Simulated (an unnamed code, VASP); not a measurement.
## CoO: VASP beside the unnamed code

INCAR

```
SYSTEM = CoO
ALGO     = Normal         ! electronic algorithm
EDIFF    = 1E-6           ! SCF threshold, eV
ENCUT    = 700            ! plane-wave cutoff, eV
GGA      = PS             ! functional
GGA_COMPAT= .False.      
ISIF     = 2              ! what is computed and relaxed
ISMEAR   = -1             ! smearing method
ISPIN    = 2              ! spin polarisation
LASPH    = .True.         ! aspherical terms in the spheres
LCHARG   = .False.        ! write CHGCAR
LMAXMIX  = 4              ! l up to which the mixer works
LORBIT   = 11             ! projections on sites
LREAL    = .False.        ! projectors in reciprocal space
LWAVE    = .False.        ! write WAVECAR
MAGMOM   = 2 0            ! initial moments
NBANDS   = 22             ! bands
NELM     = 200            ! most SCF steps
NUPDOWN  = 2.0            ! fixed moment
PREC     = Accurate       ! precision mode
SIGMA    = 0.05           ! smearing width, eV
```

File KPOINTS:

```
k-points
0
Gamma
  10 10 10
  0 0 0
```

The input POSCAR:

```
CoO
1.0
   -1.5080000000      1.5080000000      2.1072475377
    1.5080000000     -1.5080000000      2.1072475377
    1.5080000000      1.5080000000     -2.1072475377
Co O
1 1
Direct
    0.0000000000      0.0000000000      0.0000000000
    0.5000000000      0.5000000000      0.0000000000
```

input.yaml

```yaml
crystal:
  lattice:
    - [-1.508, 1.508, 2.1072475377]
    - [1.508, -1.508, 2.1072475377]
    - [1.508, 1.508, -2.1072475377]
  atoms:
    - { symbol: Co, position: [0.0, 0.0, 0.0], spin: 2.0 }
    - { symbol: O, position: [0.5, 0.5, 0.0] }
hamiltonian:
  xc: pbesol
  pseudopotentials: { kind: paw }
magnetization:
  spin_polarized: true
  initial_magnetization: 2.0
  spin_locking: { lock_magnetization: hard }
kpoints:
  mp_grid: { grid: [10, 10, 10] }
scf:
  occupations: { method: fermi_dirac, width: 0.05 }
  lower_state_search: "off"
output:
  forces: true
  stress: true
  eigenvalues: true
```

Alike in both runs: task single point; functional PBEsol; k mesh 10 × 10 × 10; occupations fermi-dirac, width 0.05 eV; collinear spin; fixed moment 2 μB.

|  | VASP | unnamed code |
| --- | --- | --- |
| version | VASP 6.6.1 | unnamed code |
| potentials or method | VASP PAW PBE potentials, release 64 (Co_sv, O) | unnamed-code PAW |
| plane-wave cutoff (eV) | 700 | 420 |
| valence electrons in the cell | 23 | 23 |

The unnamed code gave:

| Item | Value |
| --- | --- |
| pressure (GPa) | -17.4 |
| traceless stress, the component that is largest in VASP (GPa) | 0.41 |
| net moment per atom (μB) | 1.00 |
| size of the moment on the site where the two differ most (μB) | 1.80 |

Which values does VASP return?

Pressure (GPa): -18.3; traceless stress, the component that is largest in VASP (GPa): 0.43; net moment per atom (μB): 1.00; size of the moment on the site where the two differ most (μB): 1.83.

VASP's potentials were made for PBE, not for PBEsol. Site moments also hang on the region over which each program counts them.

How long it took:

- unnamed code: 6.6 s of wall time on 2 threads of an AMD EPYC 7571, started by `dft run input.yaml --threads 2 --pin off --max-ram 5632MiB --backend cpu --events-out ev --progress --plain --runs-dir out`.

Each run was timed once on a shared host, so it is rough. A time includes anything else that the run computed. The unnamed code was a development build. These times show the scale of the cost.
